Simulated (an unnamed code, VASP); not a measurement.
Al3GaN4: VASP beside the unnamed code

```
Al Ga N
1.0
     5.03808    0.00000    0.00006
     0.00000    3.12495    0.00000
    -0.00329    0.00000    5.41039
Al Ga N
3 1 4
Direct
  0.50022 0.50000 0.16726
  0.00067 0.50000 0.83490
  0.00100 0.00000 0.33164
  0.49949 0.00000 0.66620
  0.11071 0.00000 0.66632
  0.12268 0.50000 0.16713
  0.62541 0.50000 0.84068
  0.62341 0.00000 0.32586
```

Alike in both runs: functional r2SCAN; k mesh 6 × 8 × 4; occupations gaussian, width 0.02 eV; no spin polarisation.

The unnamed code relaxed the structure, and its values are those at the end. VASP's run is a single point on that final structure, the one shown.

|  | VASP | unnamed code |
| --- | --- | --- |
| version | VASP 6.6.1 | unnamed code |
| potentials or method | VASP PAW PBE potentials, release 64 (Al, Ga_d, N) | scalar-relativistic, plane waves, PAW |
| plane-wave cutoff (eV) | 520 | 500 |
| valence electrons in the cell | 42 | 42 |

|  | VASP | unnamed code | unnamed code less VASP |
| --- | --- | --- | --- |
| gap on the k mesh at the Fermi level (eV) | 4.16 | 4.15 | -0.016 |
| least direct gap on the mesh (eV) | 4.16 | 4.15 | -0.016 |
| pressure (GPa) | 0.0 | 0.0 | 0.00 |
| rms of the force components (eV/Å) | 0.029 | 0.001 | -0.0273 |

VASP's potentials were made for PBE, not for r2SCAN.

Cost of the runs:

- unnamed code: 77 s of wall time on 2 threads of an Intel Xeon at 2.7 GHz, started by `dft run input.yaml --threads 2 --pin off --max-ram 5120MiB --backend cpu --events-out ev --progress --plain --runs-dir out`.

Each run was timed once on a host shared with other jobs, which can slow it. The unnamed code's time covers its whole relaxation, of 4 steps. The unnamed code was a development build. These times show the scale of the cost.
